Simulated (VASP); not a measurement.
# AlCo4 (I4/mmm) in VASP: a series of runs

AlCo4 is run at these levels: PBE; tasks: single point.

Program: VASP 6.6.1. These are calculated values, not measurements. Logs are shortened: lines on timing, memory, paths and dates and some standing lists are left out, and cuts for length are marked.

## (1) The cell of the first run

It takes space group I4/mmm (No. 139, tetragonal). Conventional cell: a = 5.790 Å, b = 5.790 Å, c = 3.878 Å, α = 90.00°, β = 90.00°, γ = 90.00°. Al (site symmetry 4/mmm) has 12 Co at 2.49 to 2.52 Å within 3.3 Å. Within 2.8 Å of Co (site symmetry m2m) lie 4 Co at 2.13 to 2.27 Å and 3 Al at 2.49 to 2.52 Å.

The cell was generated, and may not be a known phase.

## (2) Single point, PBE, collinear spin, ferrimagnetic start

Contents of INCAR:

```
SYSTEM = AlCo4
PREC = Accurate ; ENCUT = 520
EDIFF = 1E-6 ; ISMEAR = 0
SIGMA = 0.1 ; LREAL = .False.
LASPH = .True. ; NELM = 150
ALGO = Normal ; ISIF = 2
LWAVE = .False. ; LCHARG = .True.
ISPIN = 2 ; MAGMOM = 0 3 -3 -3 -3
LORBIT = 11 ; LMAXMIX = 4
GGA = PE ; LELF = .True.
LVHAR = .True. ; NBANDS = 32
```

Contents of KPOINTS:

```
regular mesh
0
Gamma
  6 6 6
  0 0 0
```

Contents of POSCAR:

```
AlCo4
1.0
   -2.8950016400      2.8950016400      1.9387769000
    2.8950016400     -2.8950016400      1.9387769000
    2.8950016400      2.8950016400     -1.9387769000
Al Co
1 4
Direct
    0.0000000000      0.0000000000      0.0000000000
    0.6961767100      0.6961767100      0.3923534200
    0.3038232900      0.3038232900      0.6076465800
    0.3038232900      0.6961767100      0.0000000000
    0.6961767100      0.3038232900      0.0000000000
```

Potentials or basis: VASP PAW PBE potentials, release 64 (Al, Co).

On the command line:

```bash
$ cat potpaw_PBE.64/Al/POTCAR potpaw_PBE.64/Co/POTCAR > POTCAR
$ mpirun -np 1 vasp_std > vasp.out
```

OUTCAR:

```text
SYSTEM = AlCo4
   PREC = Accurate
   ENCUT = 520
   EDIFF = 1E-6
   ISMEAR = 0
   LREAL = .False.
   LASPH = .True.
   NELM = 150
   ISIF = 2
   ISPIN = 2
   LORBIT = 11
   GGA = PE

 ion  position               nearest neighbor table
   1  0.000  0.000  0.000-   4 2.49   5 2.49   3 2.49   2 2.49   3 2.52   2 2.52   2 2.52   3 2.52
                             4 2.52   5 2.52   4 2.52   5 2.52
   2  0.696  0.696  0.392-   3 2.13   3 2.13   4 2.27   5 2.27   1 2.49   1 2.52   1 2.52
   3  0.304  0.304  0.608-   2 2.13   2 2.13   5 2.27   4 2.27   1 2.49   1 2.52   1 2.52
   4  0.304  0.696  0.000-   5 2.13   5 2.13   3 2.27   2 2.27   1 2.49   1 2.52   1 2.52
   5  0.696  0.304  0.000-   4 2.13   4 2.13   3 2.27   2 2.27   1 2.49   1 2.52   1 2.52

  LATTYP: Found a body centered tetragonal cell.
 ALAT       =     5.7900032800
 C/A-ratio  =     0.6696980317

  Lattice vectors:

 A1 = (  -2.8950016400,   2.8950016400,   1.9387769000)
 A2 = (   2.8950016400,  -2.8950016400,   1.9387769000)
 A3 = (   2.8950016400,   2.8950016400,  -1.9387769000)

Analysis of symmetry for initial positions (statically):
=====================================================================
 Subroutine PRICEL returns:
 Original cell was already a primitive cell.

 Routine SETGRP: Setting up the symmetry group for a
 body centered tetragonal supercell.

 Subroutine GETGRP returns: Found 16 space group operations
 (whereof 16 operations were pure point group operations)
 out of a pool of 16 trial point group operations.

The static configuration has the point symmetry D_4h.

Analysis of symmetry for dynamics (positions and initial velocities):
=====================================================================
 Subroutine PRICEL returns:
 Original cell was already a primitive cell.

 Routine SETGRP: Setting up the symmetry group for a
 body centered tetragonal supercell.

 Subroutine GETGRP returns: Found 16 space group operations
 (whereof 16 operations were pure point group operations)
 out of a pool of 16 trial point group operations.

The dynamic configuration has the point symmetry D_4h.

Analysis of structural, dynamic, and magnetic symmetry:
=====================================================================
 Subroutine PRICEL returns:
 Original cell was already a primitive cell.

 Routine SETGRP: Setting up the symmetry group for a
 body centered tetragonal supercell.

 Subroutine GETGRP returns: Found  4 space group operations
 (whereof  4 operations were pure point group operations)
 out of a pool of 16 trial point group operations.

The overall configuration has the point symmetry C_2v.

 Subroutine INISYM returns: Found  4 space group operations
 (whereof  4 operations are pure point group operations),
 and found     1 'primitive' translations

----------------------------------------------------------------------------------------

                                     Primitive cell

  volume of cell :      64.9958

  direct lattice vectors                    reciprocal lattice vectors
    -2.895001640  2.895001640  1.938776900     0.000000000  0.172711474  0.257894552
     2.895001640 -2.895001640  1.938776900     0.172711474  0.000000000  0.257894552
     2.895001640  2.895001640 -1.938776900     0.172711474  0.172711474  0.000000000

  length of vectors
     4.530002744  4.530002744  4.530002744     0.310385008  0.310385008  0.244250909

  position of ions in fractional coordinates (direct lattice)
     0.000000000  0.000000000  0.000000000
     0.696176710  0.696176710  0.392353420
     0.303823290  0.303823290  0.607646580
     0.303823290  0.696176710  0.000000000
     0.696176710  0.303823290  0.000000000

  ion indices of the primitive-cell ions
   primitive index   ion index
                 1           1
                 2           2
                 3           3
                 4           4
                 5           5

----------------------------------------------------------------------------------------

 KPOINTS: regular mesh

[... 26 lines left out ...]
  0.333333  0.000000  0.000000      8.000000
  0.500000 -0.000000  0.000000      4.000000
  0.166667  0.166667 -0.000000      4.000000
  0.333333  0.000000 -0.166667      4.000000
[... 16 lines left out ...]
  0.166667  0.166667  0.166667      4.000000
  0.500000 -0.166667 -0.166667      4.000000
 [... further k-points ...]
   k-points           NKPTS =     46   k-points in BZ     NKDIM =     46   number of bands    NBANDS=     32
   number of dos      NEDOS =    301   number of ions     NIONS =      5
   total plane-waves  NPLWV =  46656
   dimension x,y,z NGX =    36 NGY =   36 NGZ =   36
   dimension x,y,z NGXF=    72 NGYF=   72 NGZF=   72
   ions per type =               1   4
   NGX,Y,Z   is equivalent  to a cutoff of  13.21, 13.21, 13.21 a.u.
   NGXF,Y,Z  is equivalent  to a cutoff of  26.42, 26.42, 26.42 a.u.
 SYSTEM =  AlCo4
   PREC   = accura    normal or accurate (medium, high low for compatibility)
   ISTART =      0    job   : 0-new  1-cont  2-samecut
   ICHARG =      2    charge: 1-file 2-atom 10-const
   ISPIN  =      2    spin polarized calculation?
   LNONCOLLINEAR =      F non collinear calculations
   LSORBIT =      F    spin-orbit coupling
   LASPH  =      T    aspherical Exc in radial PAW
   ENCUT  =  520.0 eV  38.22 Ry    6.18 a.u.   8.42  8.42  8.42*2*pi/ulx,y,z
   NELM   =    150;   NELMIN=  2; NELMDL= -5     # of ELM steps
   EDIFF  = 0.1E-05   stopping-criterion for ELM
   LREAL  =      F    real-space projection
   EDIFFG = 0.1E-04   stopping-criterion for IOM
   NSW    =      0    number of steps for IOM
   IBRION =     -1    ionic relax: 0-MD 1-quasi-New 2-CG
   NFREE  =      0    steps in history (QN), initial steepest desc. (CG)
   ISIF   =      2    stress and relaxation
   ISYM   =      2    0-nonsym 1-usesym 2-fastsym
   POTIM  = 0.5000    time-step for ionic-motion
   TEBEG  =    0.0;   TEEND  =   0.0 temperature during run
   PSTRESS=    0.0 pullay stress
   NELECT =      39.0000    total number of electrons
   NUPDOWN=      -1.0000    fix difference up-down
   EMIN   =  10.00;   EMAX   =-10.00  energy-range for DOS
   EFERMI =   0.00;   METHOD = LEGACY
   ISMEAR =     0;   SIGMA  =   0.10  broadening in eV -4-tet -1-fermi 0-gaus
   EFERMI_NEDOS =   21; number of points for ismear=-14 and -15
   IALGO  =     38    algorithm
   IMIX   =      4    mixing-type and parameters
     AMIX     =   0.40;   BMIX     =  1.00
     AMIX_MAG =   1.60;   BMIX_MAG =  1.00
  volume/ion in A,a.u.               =      13.00        87.72
  Fermi-wavevector in a.u.,A,eV,Ry     =   1.380812  2.609356 25.941436  1.906642
  Thomas-Fermi vector in A             =   2.505654
   LORBIT       =     11    0 simple, 1 ext, 2 COOP (PROOUT), +10 PAW based schemes
   GGA     = PE    functional components
   LHFCALC =     F    Hartree Fock is set to
   AEXX    =    0.0000 exact exchange contribution
   IVDW    =     0    specifies the selected vdW correction
   LEPSILON=     F    determine dielectric tensor
   LRPA    =     F    only Hartree local field effects (RPA)
 spin polarized calculation
 Gauss-broadening in eV      SIGMA  =   0.10
  energy-cutoff  :      520.00
  volume of cell :       65.00
 maximum number of plane-waves:      1763
 NGX is ok and might be reduce to    36

 number of electron      39.0000012 magnetization      -5.1672561

 Free energy of the ion-electron system (eV)
  ---------------------------------------------------
  ext. energy  EPLUGINS =         0.00000000
  ---------------------------------------------------
  free energy    TOTEN  =       -29.17410911 eV

  energy without entropy =      -29.14116436  energy(sigma->0) =      -29.15763673

 E-fermi :   8.2366     XC(G=0): -11.8376

 val. band max:        8.2295172368   @ k =   0.3333  -0.1667   0.3333
 cond. band min:       8.2372904745   @ k =   0.3333   0.1667   0.0000
 fundamental gap:      0.0077732377
 Fermi energy:         8.2366132100

 spin component 1

 k-point     1 :       0.0000    0.0000    0.0000
  band No.  band energies     occupation
      1      -1.0008      1.00000
      2       4.6214      1.00000
      3       4.9774      1.00000
      4       5.3533      1.00000
      5       5.3534      1.00000
      6       5.4044      1.00000
[... 805 lines left out ...]
     30      17.4703      0.00000
     31      17.8911      0.00000

 [... further k-points ...]

 spin component 2

 k-point     1 :       0.0000    0.0000    0.0000
  band No.  band energies     occupation
      1      -1.0364      1.00000
      2       3.9366      1.00000
      3       4.1506      1.00000
      4       4.1945      1.00000
      5       4.5718      1.00000
      6       4.5720      1.00000
[... 805 lines left out ...]
     30      17.2627      0.00000
     31      17.5700      0.00000

 [... further k-points ...]

 [bands above 31 left out]

------------------------ aborting loop because EDIFF is reached ----------------------------------------

  FORCE on cell =-STRESS in cart. coord.  units (eV):
  Direction    XX          YY          ZZ          XY          YZ          ZX
  --------------------------------------------------------------------------------------
  -------------------------------------------------------------------------------------
  Total        3.6028821      3.6028821     11.4737355      0.0006761      0.0000000      0.0000000
  in kB       88.8127224     88.8127224    282.8329212      0.0166669      0.0000000      0.0000000
  external PRESSURE =     153.4861220 kB  Pullay stress =       0.0000000 kB

 VOLUME and BASIS-vectors are now :
 -----------------------------------------------------------------------------
  energy-cutoff  :      520.00
  volume of cell :       65.00
      direct lattice vectors                 reciprocal lattice vectors
    -2.895001640  2.895001640  1.938776900     0.000000000  0.172711474  0.257894552
     2.895001640 -2.895001640  1.938776900     0.172711474  0.000000000  0.257894552
     2.895001640  2.895001640 -1.938776900     0.172711474  0.172711474  0.000000000

 POSITION                                       TOTAL-FORCE (eV/Angst)
 -----------------------------------------------------------------------------------
      0.00000      0.00000      0.00000        -0.000009     -0.000009      0.000000
      1.13586      1.13586      1.93878        -0.640025     -0.640025     -0.000000
      1.75914      1.75914     -0.00000         0.640008      0.640008      0.000000
      1.13586     -1.13586      1.93878        -0.639819      0.639845     -0.000000
     -1.13586      1.13586      1.93878         0.639845     -0.639819     -0.000000
 -----------------------------------------------------------------------------------
    total drift:                               -0.000061     -0.000061      0.000000

  FREE ENERGIE OF THE ION-ELECTRON SYSTEM (eV)
  ---------------------------------------------------
  free  energy   TOTEN  =       -29.1741091084 eV

  energy  without entropy=      -29.1411643559  energy(sigma->0) =      -29.15763673

 total charge

# of ion       s       p       d       tot
------------------------------------------
    1        0.421   0.439   0.000   0.860
    2        0.542   0.487   7.416   8.445
    3        0.542   0.487   7.416   8.445
    4        0.542   0.487   7.416   8.445
    5        0.542   0.487   7.416   8.445
--------------------------------------------------
tot          2.589   2.385  29.665  34.639

 magnetization (x)

# of ion       s       p       d       tot
------------------------------------------
    1        0.009   0.023   0.000   0.032
    2        0.008   0.012  -1.321  -1.301
    3        0.008   0.012  -1.321  -1.301
    4        0.008   0.012  -1.321  -1.301
    5        0.008   0.012  -1.321  -1.301
--------------------------------------------------
tot          0.040   0.073  -5.285  -5.172
```

It took 2.3 min on 1 thread of Intel Xeon 6975P-C (Granite Rapids), shared host; peak memory 0.33 GiB.

What came out:

- Free energy: -29.1741 eV
- Pressure: 15.3 GPa
- Largest force: 0.905 eV/Å
- Net moment: -5.17 μB per cell
- Site moments: Al +0.03; Co -1.30 μB
- Valence electrons inside the program's atomic spheres: Al 0.86; Co 8.45

Forces on the atoms (eV/Å):
```
Al   0.000  0.000  0.000
Co  -0.640 -0.640  0.000
Co   0.640  0.640  0.000
Co  -0.640  0.640  0.000
Co   0.640 -0.640  0.000
```

Stress tensor (GPa, compression positive):
```
 8.88  0.00  0.00
 0.00  8.88  0.00
 0.00  0.00 28.28
```

Levels at points of the mesh, in eV from the Fermi level:
Spin up:
```
           k point  band 13  band 14  band 15  band 16  band 17  band 18  band 19  band 20  band 21  band 22
(0.00, 0.00, 0.00)    -1.28    -0.80    -0.02     0.21     0.21     0.49     0.49     0.59     1.01     1.52
(0.50, 0.00, 0.00)    -1.33    -0.65    -0.33    -0.28    -0.14     0.53     0.55     0.95     1.27     1.34
(0.50, 0.50, 0.00)    -1.32    -1.32    -1.22    -1.05    -0.24    -0.04     0.01     0.84     0.93     0.95
(0.00, 0.00, 0.50)    -1.32    -1.32    -1.22    -1.05    -0.24    -0.04     0.01     0.84     0.93     0.95
(0.50, 0.50, 0.50)    -1.11    -1.02    -0.62    -0.62    -0.41    -0.41     0.15     0.19     0.59     1.20
```
Spin down:
| k point | band 20 | band 21 | band 22 | band 23 | band 24 | band 25 |
| --- | --- | --- | --- | --- | --- | --- |
| (0.00, 0.00, 0.00) | -0.90 | -0.43 | 0.92 | 0.92 | 3.00 | 4.19 |
| (0.50, 0.00, 0.00) | -0.48 | -0.16 | -0.04 | 0.53 | 0.64 | 1.75 |
| (0.50, 0.50, 0.00) | -0.74 | -0.69 | -0.61 | 3.22 | 3.59 | 3.75 |
| (0.00, 0.00, 0.50) | -0.74 | -0.69 | -0.61 | 3.22 | 3.59 | 3.75 |
| (0.50, 0.50, 0.50) | -0.80 | -0.39 | -0.23 | 0.09 | 0.09 | 0.12 |

Caveat: the stress differs along the axes, from 9 to 28 GPa.

## (3) Single point, PBE, collinear spin, ferrimagnetic start

This run uses another cell than the first one, of 14.40 Å³/atom.

Contents of INCAR:

```
SYSTEM = AlCo4
PREC = Accurate
ENCUT = 520
EDIFF = 1E-6
ISMEAR = 0
SIGMA = 0.1
LREAL = .False.
LASPH = .True.
NELM = 150
ALGO = Normal
ISIF = 2
LWAVE = .False.
LCHARG = .True.
ISPIN = 2
MAGMOM = 0 3 -3 -3 -3
LORBIT = 11
LMAXMIX = 4
GGA = PE
LELF = .True.
LVHAR = .True.
NBANDS = 32
```

KPOINTS is that of step 2.

Contents of POSCAR:

```
AlCo4
1.0
   -2.9272822422      2.9272822422      2.1000996936
    2.9272822422     -2.9272822422      2.1000996936
    2.9272719826      2.9272719826     -2.1000996936
Al Co
1 4
Direct
   -0.0000000063     -0.0000000063     -0.0000000126
    0.6901019451      0.6901019451      0.3802038901
    0.3098980714      0.3098980714      0.6197961429
    0.3098978905      0.6901020993     -0.0000000102
    0.6901020993      0.3098978905     -0.0000000102
```

Potentials or basis: VASP PAW PBE potentials, release 64 (Al, Co).

On the command line:

```bash
$ cat potpaw_PBE.64/Al/POTCAR potpaw_PBE.64/Co/POTCAR > POTCAR
$ mpirun -np 1 vasp_std > vasp.out
```

OUTCAR:

```text
SYSTEM = AlCo4
   PREC = Accurate
   ENCUT = 520
   EDIFF = 1E-6
   ISMEAR = 0
   LREAL = .False.
   LASPH = .True.
   NELM = 150
   ISIF = 2
   ISPIN = 2
   LORBIT = 11
   GGA = PE

 ion  position               nearest neighbor table
   1  1.000  1.000  1.000-   2 2.57   3 2.57   5 2.57   4 2.57   3 2.62   3 2.62   2 2.62   2 2.62
                             4 2.62   5 2.62   4 2.62   5 2.62
   2  0.690  0.690  0.380-   4 2.23   5 2.23   3 2.32   3 2.32   1 2.57   1 2.62   1 2.62
   3  0.310  0.310  0.620-   4 2.23   5 2.23   2 2.32   2 2.32   1 2.57   1 2.62   1 2.62
   4  0.310  0.690  1.000-   3 2.23   2 2.23   5 2.32   5 2.32   1 2.57   1 2.62   1 2.62
[... 1874 lines left out ...]

 POSITION                                       TOTAL-FORCE (eV/Angst)
 -----------------------------------------------------------------------------------
      2.92727      2.92727      2.10010        -0.000142     -0.000142     -0.000000
      1.11296      1.11296      2.10010        -0.011104     -0.011104      0.000000
      1.81431      1.81431     -0.00000         0.011027      0.011027      0.000000
      4.04024      1.81431     -0.00000        -0.011160      0.011380     -0.000000
      1.81431      4.04024     -0.00000         0.011380     -0.011160     -0.000000
 -----------------------------------------------------------------------------------
    total drift:                                0.000133      0.000133      0.000000

  FREE ENERGIE OF THE ION-ELECTRON SYSTEM (eV)
  ---------------------------------------------------
  free  energy   TOTEN  =       -29.7306830041 eV

  energy  without entropy=      -29.7052737472  energy(sigma->0) =      -29.71797838

 total charge

# of ion       s       p       d       tot
------------------------------------------
    1        0.404   0.396   0.000   0.801
    2        0.506   0.419   7.333   8.258
    3        0.506   0.419   7.332   8.257
    4        0.506   0.419   7.332   8.257
    5        0.506   0.419   7.332   8.257
--------------------------------------------------
tot          2.427   2.074  29.328  33.829

 magnetization (x)

# of ion       s       p       d       tot
------------------------------------------
    1        0.009   0.022   0.000   0.031
    2        0.008   0.013  -1.544  -1.523
    3        0.008   0.013  -1.545  -1.524
    4        0.008   0.013  -1.545  -1.524
    5        0.008   0.013  -1.545  -1.524
--------------------------------------------------
tot          0.040   0.074  -6.178  -6.065
```

OSZICAR:

```text
N       E                     dE             d eps       ncg     rms          rms(c)
DAV:   1     0.254543312657E+03    0.25454E+03   -0.16082E+04  5888   0.140E+03
DAV:   2    -0.169859228325E+02   -0.27153E+03   -0.25472E+03  5888   0.298E+02
DAV:   3    -0.323439545012E+02   -0.15358E+02   -0.14618E+02  6968   0.975E+01
DAV:   4    -0.326132123446E+02   -0.26926E+00   -0.26899E+00  6680   0.118E+01
[... 12 lines left out ...]
DAV:  17    -0.297306814327E+02   -0.57917E-04   -0.50740E-04  7680   0.266E-01    0.614E-02
DAV:  18    -0.297306844921E+02   -0.30594E-05   -0.47048E-05  7376   0.104E-01    0.146E-02
DAV:  19    -0.297306827162E+02    0.17759E-05   -0.10116E-05  7728   0.389E-02    0.145E-02
DAV:  20    -0.297306830041E+02   -0.28786E-06   -0.25555E-06  4272   0.322E-02
   1 F= -.29730683E+02 E0= -.29717978E+02  d E =-.254093E-01  mag=    -6.0380
```

stdout:

```text
POSCAR found type information on POSCAR AlCo
 POSCAR found :  2 types and       5 ions
 scaLAPACK will be used
 LDA part: xc-table for (Slater+PW92), standard interpolation
 POSCAR, INCAR and KPOINTS ok, starting setup
 FFT: planning ... GRIDC
 FFT: planning ... GRID_SOFT
 FFT: planning ... GRID
 WAVECAR not read
 entering main loop
```

Run time: 2.3 min. Hardware: 1 thread of Intel Xeon 6975P-C (Granite Rapids), shared host; peak memory 0.34 GiB.

Results:

* Free energy: -29.7307 eV
* Pressure: -0.4 GPa
* Largest force: 0.016 eV/Å
* Net moment: -6.04 μB per cell
* Site moments: Al +0.03; Co -1.52 μB
* Valence electrons inside the program's atomic spheres: Al 0.80; Co 8.26

Forces in eV/Å, atoms in the order of the input:
```
Al   0.000  0.000  0.000
Co  -0.011 -0.011  0.000
Co   0.011  0.011  0.000
Co  -0.011  0.011  0.000
Co   0.011 -0.011  0.000
```

Stress tensor (GPa, compression positive):
```
-0.39 -0.01  0.00
-0.01 -0.39  0.00
 0.00  0.00 -0.28
```
